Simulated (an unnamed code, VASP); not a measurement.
**B2SbAs in VASP and in the unnamed code**

The input INCAR:

```
ALGO = Normal ; EDIFF = 1E-6
ENCUT = 520 ; GGA = PE
ISIF = 2 ; ISMEAR = 0
LASPH = True ; LCHARG = True
LELF = True ; LREAL = False
LVHAR = True ; LWAVE = False
NBANDS = 16 ; NELM = 100
PREC = Accurate ; SIGMA = 0.01
```

Contents of KPOINTS:

```
k-points
0
Gamma
  6 6 4
```

The input POSCAR:

```
B2SbAs
1.0
    3.5640037768      0.0000000000      0.0000000000
    0.0000000000      3.5640037768      0.0000000000
    0.0000000000      0.0000000000      5.0567188791
As B Sb
1 2 1
Direct
    0.0000000000      0.0000000000      0.0000000000
    0.0000000000      0.5000000000      0.7699636601
    0.5000000000      0.0000000000      0.2300363399
    0.5000000000      0.5000000000      0.5000000000
```

Input for the unnamed code:

```yaml
crystal:
  lattice:
    - [3.5640037768, 0.0, 0.0]
    - [0.0, 3.5640037768, 0.0]
    - [0.0, 0.0, 5.0567188791]
  atoms:
    - { symbol: As, position: [0.0, 0.0, 0.0] }
    - { symbol: B, position: [0.0, 0.5, 0.7699636601] }
    - { symbol: Sb, position: [0.5, 0.5, 0.5] }
    - { symbol: B, position: [0.5, 0.0, 0.2300363399] }
kpoints:
  mp_grid: { grid: [6, 6, 4] }
hamiltonian:
  xc: pbe
scf:
  occupations: { method: fixed }
  n_extra_bands: 5
output:
  forces: true
  stress: true
  eigenvalues: true
```

Alike in both runs: task single point; functional PBE; k mesh 6 × 6 × 4; no spin polarisation.

```csv
,VASP,unnamed code
version,VASP 6.6.1,unnamed code
potentials or method,"VASP PAW PBE potentials, release 64 (As, B, Sb)","plane waves, PAW"
plane-wave cutoff (eV),520,420
occupations,"gaussian, width 0.01 eV",fixed
valence electrons in the cell,16,36
```

```tsv
	VASP	unnamed code	unnamed code less VASP
gap on the k mesh at the Fermi level (eV)	0.84	0.85	+0.007
pressure (GPa)	0.6	0.0	-0.53
rms of the force components (eV/Å)	0.016	0.001	-0.0150
```

VASP's potentials hold 16 valence electrons a cell and the unnamed code's 36, so a difference there can come from the potentials and not from the codes.

Spin-orbit coupling is off throughout.

Time and hardware:

- unnamed code: 3 s of wall time on 2 threads of an Arm Neoverse V1, started by `dft run input.yaml --threads 2 --pin off --max-ram 2764MiB --backend cpu --events-out ev --progress --plain --runs-dir out`.

Each time is that of a single run on a host shared with other jobs, which can slow it. A time includes anything else that the run computed. The unnamed code was a development build. These times show the scale of the cost.
